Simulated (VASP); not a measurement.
Crystal: Zn3BiO.

```xyz
5
Lattice="4.2845 0.0000 0.0000 0.0000 4.2845 0.0000 0.0000 0.0000 4.2845" Properties=species:S:1:pos:R:3 pbc="T T T"
Zn    0.0000    2.1423    2.1423
Zn    2.1423    0.0000    2.1423
Zn    2.1423    2.1423    0.0000
Bi    0.0000    0.0000    0.0000
O     2.1423    2.1423    2.1423
```

The cell was generated, and may not be a known phase.

```yaml
Program: VASP 6.6.1
Task: relaxation of cell and atoms
Functional: PBE
Potentials_or_basis: VASP PAW PBE potentials, release 64 (Zn, Bi_d, O)
Cutoff: 600 eV
k_mesh: 4 × 4 × 4
Occupations: gaussian, width 0.1 eV
Spin: no spin polarisation
```

At the start: pressure 9.0 GPa; volume 15.73 Å³/atom.

Problem. Where does the relaxation end?

Solution. Over 3 steps the energy falls by 43.8 meV/atom and the volume is 17.45 Å³/atom (+10.9 %); space group Pm-3m (No. 221, to 0.1 Å) before and after.

Step by step:
```tsv
step	energy change (eV)	largest force (eV/Å)	pressure (GPa)	volume (Å³)
1	0.0000	0.0000	8.98	78.65
2	-0.2117	0.0000	-1.31	89.12
3	-0.2192	0.0000	0.02	87.26
```

Final structure:
```xyz
5
Lattice="4.4354 0.0000 0.0000 0.0000 4.4354 0.0000 0.0000 0.0000 4.4354" Properties=species:S:1:pos:R:3 pbc="T T T"
Zn    0.0000    2.2177    2.2177
Zn    2.2177    0.0000    2.2177
Zn    2.2177    2.2177    0.0000
Bi    0.0000    0.0000    0.0000
O     2.2177    2.2177    2.2177
```

Caveat: the k points lie up to 0.35 Å⁻¹ apart in the final cell, too coarse for converged energies and pressures of a metal.

Timing: the PBE cell relaxation behind this (5 atoms in its input) took 51 s (wall time) on one MPI rank of Intel Xeon 8481C. Command: `mpirun -np 1 vasp_std > vasp.out`. The host was shared with other jobs.
